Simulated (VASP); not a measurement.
A run of VASP 6.6.1 is set up as follows.

The input INCAR:

```
  PREC = Accurate
  ENCUT = 520
  EDIFF = 1E-6
  ISMEAR = 0
  SIGMA = 0.05
  LREAL = Auto
  LASPH = T
  NELM = 80
  ALGO = Normal
  ISIF = 2
  LWAVE = F
  LCHARG = T
  LDIPOL = T
  IDIPOL = 3
  DIPOL = 0.5 0.5 0.300
  GGA = PE
  IVDW = 12
  LELF = T
  LVHAR = T
  LVACPOTAV = T
  NBANDS = 62
```

KPOINTS

```
Automatic mesh
0
Gamma
  5 8 1
```

File POSCAR:

```
C21O
1.0
    5.0304222913      0.0000000000      0.0000000000
    0.0000000000      3.5570457144      0.0000000000
    0.0000000000      0.0000000000     23.4251415636
C O
21 1
Direct
    0.2500000000      0.0000000000      0.1707567055
    0.7500000000      0.0000000000      0.1707567055
    0.0000000000      0.2500000000      0.1707567055
    0.5000000000      0.2500000000      0.1707567055
    0.0000000000      0.5000000000      0.2244428517
    0.5000000000      0.5000000000      0.2244428517
    0.2500000000      0.7500000000      0.2244428517
    0.7500000000      0.7500000000      0.2244428517
    0.2500000000      0.0023818349      0.2779881475
    0.7500000000      0.0023818349      0.2779881475
    0.0000000000      0.2476181651      0.2779881475
    0.5000000000      0.2476181651      0.2779881475
    0.0000000000      0.5094747643      0.3331640773
    0.5000000000      0.5094747643      0.3331640773
    0.2500000000      0.7405252357      0.3331640773
    0.7500000000      0.7405252357      0.3331640773
    0.2500000000      0.0286707462      0.3788724836
    0.7500000000      0.0286707462      0.3788724836
    0.0000000000      0.2213292538      0.3788724836
    0.5000000000      0.2213292538      0.3788724836
    0.5000000000      0.0286707462      0.5517636480
    0.5000000000      0.0286707462      0.5026710951
```

Potentials or basis: VASP PAW PBE potentials, release 64 (C, O).

Command:

```sh
$ cat potpaw_PBE.64/C/POTCAR potpaw_PBE.64/O/POTCAR > POTCAR
$ mpirun -np 1 vasp_std > vasp.out
```

(1) Estimate the band gap on the k mesh.

(2) Estimate the dispersion energy per atom.

(3) Estimate the largest force.

Answers

(1) zero (bands 45 and 46 overlap by 0.02 eV).

(2) -0.142 eV.

(3) 4.363 eV/Å.

Run time: the PBE+D3(BJ) single point behind this (22 atoms in its input) took 8.1 min on one MPI rank of Intel Xeon 6975P-C (Granite Rapids). The host was shared with other jobs.
